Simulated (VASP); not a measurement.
Mg2SO:

```
CELL_PARAMETERS angstrom
1.66996 0.96415 5.49749
-1.66996 0.96415 5.49749
0.00000 -1.92831 5.49749
ATOMIC_POSITIONS crystal
O 0.00000 0.00000 0.00000
S 0.50000 0.50000 0.50000
Mg 0.26166 0.26166 0.26166
Mg 0.73834 0.73834 0.73834
```

Program: VASP 6.6.1. Alike in all runs: task single point; potentials or basis VASP PAW PBE potentials, release 64 (O, S, Mg); no spin polarisation; cell as given; smearing gaussian 0.01 eV.

Q: Order these runs on this cell by their pressure, lowest first.
A. level r2SCAN; k mesh 4 × 4 × 4; cutoff (eV) 660
B. level r2SCAN; k mesh 2 × 2 × 2; cutoff (eV) 660
C. level PBE; k mesh 4 × 4 × 4; cutoff (eV) 600

A: A (-0.5 GPa), C (2.3 GPa), B (3.9 GPa).

Caveats: all runs use coarse meshes; the PAW data sets were made with another functional, which shifts forces and pressure a little (at least some runs).

Wall time of the runs with 4 atoms in the input: PBE single point, 53 s; r2SCAN single point (2 runs), 2 to 4.3 min each. They ran on one MPI rank of Intel Xeon 8259CL. The times give a sense of scale, and aren't a controlled comparison. The hosts were shared with other jobs.
